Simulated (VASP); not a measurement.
**GaP: single point with LDA**

Crystal: GaP.

```
Ga P
1.0
     0.00000    2.44403    2.44403
     2.44403    0.00000    2.44403
     2.44403    2.44403    0.00000
Ga P
1 1
Direct
  0.00000 0.00000 0.00000
  0.75000 0.75000 0.75000
```

```
Program             : VASP 6.6.1
Task                : single point
Functional          : LDA
Potentials or basis : VASP PAW LDA potentials, release 64 (Ga_d, P)
Cutoff              : 500 eV
k mesh              : 8 × 8 × 8
Occupations         : gaussian, width 0.01 eV
Spin                : no spin polarisation
```

- Pressure: 50.2 GPa
- Band gap on the k mesh: 0.65 eV (least direct gap 3.49 eV)

Levels at points of the mesh, in eV from the valence-band top:
| k point | band 6 | band 7 | band 8 | band 9 | band 10 | band 11 | band 12 | band 13 |
| --- | --- | --- | --- | --- | --- | --- | --- | --- |
| (0.00, 0.00, 0.00) | -15.50 | 0.00 | 0.00 | 0.00 | 3.49 | 3.49 | 3.49 | 4.44 |
| (0.50, 0.00, 0.00) | -12.10 | -9.06 | -1.72 | -1.72 | 2.50 | 4.32 | 4.32 | 8.35 |
| (0.50, 0.50, 0.00) | -10.75 | -8.71 | -4.10 | -4.10 | 0.65 | 1.04 | 12.78 | 12.78 |

Run time: 24 s on 1 thread of Intel Xeon 8481C, on a shared host, peak memory 0.14 GiB.

Caveat: the cell stands under pressure; semilocal functionals underestimate gaps, and a narrow one can read as zero. A k mesh can miss the band edges.
